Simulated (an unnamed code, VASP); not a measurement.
**Bi in VASP and in the unnamed code**

```
Bi
1.0
     4.50620    0.00000    0.00000
    -2.25310    3.90248    0.00000
     0.00000    0.00000    9.50168
Bi
4
Cartesian
  0.0000 0.0000 7.6889
  0.0000 0.0000 1.8128
  0.0000 2.6017 6.0361
  2.2531 1.3008 3.4656
```

Alike in both runs: task relaxation of cell and atoms; functional PBE; k mesh 12 × 12 × 6; occupations gaussian, width 0.1 eV; no spin polarisation.

|  | VASP | unnamed code |
| --- | --- | --- |
| version | VASP 6.6.1 | unnamed code |
| potentials or method | VASP PAW PBE potentials, release 64 (Bi_d) | scalar-relativistic, plane waves, PAW |
| plane-wave cutoff (eV) | 600 | 420 |
| valence electrons in the cell | 60 | 60 |

|  | VASP | unnamed code | unnamed code less VASP |
| --- | --- | --- | --- |
| gap on the k mesh at the Fermi level, each at its own relaxed structure (eV) | none | none | - |
| relaxed volume (Å³/atom) | 41.65 | 41.77 | +0.118 |
| relaxed length of the cell vector where the two differ most in proportion (Å) | 9.474 | 9.502 | +0.0279 |

A gap of «none» marks a metal or a gap that the smearing closes.

Neither program's run includes spin-orbit coupling.

Time and hardware:

- unnamed code: 86 s of wall time on 1 thread of an Arm Neoverse V1, started by `dft run input.yaml --threads 1 --pin off --max-ram 2560MiB --backend cpu --events-out ev --progress --plain --runs-dir out`.

Each time is that of a single run on a shared host, so it is rough. The unnamed code's time covers its whole relaxation, of 2 steps. The unnamed code was a development build. These times show the scale of the cost.
